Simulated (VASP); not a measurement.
KLu, 2 atoms in the cell. It takes space group Fm-3m (No. 225, cubic). Conventional cell: a = 6.388 Å, b = 6.388 Å, c = 6.388 Å, α = 90.00°, β = 90.00°, γ = 90.00°. Within 4.2 Å of K (site symmetry m-3m) lie 6 Lu at 3.19 Å. Within 4.2 Å of Lu (site symmetry m-3m) lie 6 K at 3.19 Å. The cell was built from a structure type or drawn by symmetry, and may not be a known phase.

* Program: VASP 6.6.1
* Task: relaxation of cell and atoms
* Functional: PBE
* Potentials or basis: VASP PAW PBE potentials, release 64 (K_sv, Lu)
* Cutoff: 600 eV
* k mesh: 6 × 6 × 6
* Occupations: gaussian, width 0.1 eV
* Spin: no spin polarisation
* Dipole correction: no
* Further INCAR settings: ALGO = Normal; EDIFF = 1e-06; IBRION = 2; EDIFFG = -0.04; NSW = 90; ISIF = 3

Potentials or basis: VASP PAW PBE potentials, release 64 (K_sv, Lu).

Command:

```sh
$ cat potpaw_PBE.64/K_sv/POTCAR potpaw_PBE.64/Lu/POTCAR > POTCAR
$ mpirun -np 1 vasp_std > vasp.out
```

Hardware: 1 thread of Intel(R) Xeon(R) 6975P-C (Granite Rapids), with other jobs on the host.

Q: Estimate the wall time of this run.

A: It took 72 s on 1 thread of Intel(R) Xeon(R) 6975P-C (Granite Rapids), with other jobs on the host, peak memory 0.22 GiB. Counts: scf iterations 67, k points 16, ion steps 6.
